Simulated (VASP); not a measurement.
Wanted: the native input for a VASP 6.6.1 run.

```
Task                   : single point
Functional             : PBE
Potentials or basis    : VASP PAW PBE potentials, release 64 (Si, C)
Cutoff                 : 520 eV
k mesh                 : 12 × 12 × 2
Occupations            : gaussian, width 0.02 eV
Spin                   : no spin polarisation
Dipole correction      : no
Further INCAR settings : ALGO = Normal; EDIFF = 1e-06; NBANDS = 36
```

The structure of SiC lies in POSCAR:

```
SiC
1.0
    1.5474176149     -2.6802318445      0.0000000000
    1.5474176149      2.6802318445      0.0000000000
    0.0000000000      0.0000000000     15.1864630354
Si C
6 6
Direct
    0.1666625989      0.8333374011      0.8577086565
    0.8333374011      0.1666625989      0.3577086565
    0.5000001063      0.4999998937      0.5244818337
    0.4999998937      0.5000001063      0.0244818337
    0.8333309361      0.1666690639      0.6912147306
    0.1666690639      0.8333309361      0.1912147306
    0.5000013121      0.4999986879      0.6498371862
    0.4999986879      0.5000013121      0.1498371862
    0.1666670447      0.8333329553      0.9826927788
    0.8333329553      0.1666670447      0.4826927788
    0.8333306217      0.1666693783      0.8162048141
    0.1666693783      0.8333306217      0.3162048141
```

These files were run (other wordings do the same):

INCAR

```
  PREC = Accurate
  ENCUT = 520
  EDIFF = 1E-6
  ISMEAR = 0
  SIGMA = 0.02
  LREAL = F
  LASPH = T
  NELM = 100
  ALGO = Normal
  ISIF = 2
  LWAVE = F
  LCHARG = F
  GGA = PE
  NBANDS = 36
```

KPOINTS

```
Automatic mesh
0
Gamma
  12 12 2
```

Potentials or basis: VASP PAW PBE potentials, release 64 (Si, C).

Command:

```console
$ cat potpaw_PBE.64/Si/POTCAR potpaw_PBE.64/C/POTCAR > POTCAR
$ mpirun -np 1 vasp_std > vasp.out
```

It gave:

* Pressure: 0.0 GPa
* Band gap on the k mesh: 2.03 eV (least direct gap 3.12 eV)

It took 7.2 min on 1 thread of Intel Xeon 8481C, with other jobs on the host, peak memory 0.43 GiB.
